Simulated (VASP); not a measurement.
Runs of VASP 6.6.1 on Mn. The structure is that of space group Pm-3m (No. 221), or close to it. The cells are those of the table. 

| cell | k mesh | gap on the mesh (eV) | pressure (GPa) |
| --- | --- | --- | --- |
| a = 2.297 Å, 1 atom | 13 × 13 × 13 | none | 0.2 |
| a = 2.297 Å, 1 atom | 15 × 15 × 15 | none | 0.2 |
| a = 2.266 Å, 1 atom | 15 × 15 × 15 | none | 9.2 |
| a = 2.328 Å, 1 atom | 15 × 15 × 15 | none | -7.1 |
| a = 2.297 Å, 1 atom | 22 × 22 × 22 | none | 0.1 |
| a = 2.357 Å, 1 atom | 15 × 15 × 15 | none | (a) |
| a = 2.386 Å, 1 atom | 15 × 15 × 15 | none | (b) |
| a = 2.202 Å, 1 atom | 15 × 15 × 15 | none | 34.3 |

Alike in all rows: task single point; level revPBE; potentials or basis VASP PAW PBE potentials, release 64 (Mn_pv); no spin polarisation; cutoff (eV) 520; smearing fermi-dirac 0.1 eV.

**Question.** Fill in the values left out.

**Answer.** (a) -12.9; (b) -17.5.

Caveats: the PAW data sets were made with another functional, which shifts forces and pressure a little; the run has no spin polarisation.

A gap of «none» marks levels without a gap at the run's occupations.

Run times: 8 timed runs behind this (revPBE single point) took 4.2 to 21 s of wall time each (median 8.4 s), on one MPI rank of Intel Xeon Platinum 8488C (Sapphire Rapids). Launch command: `mpirun -np 1 vasp_std > vasp.out`. The hosts were shared, so the times are rough.
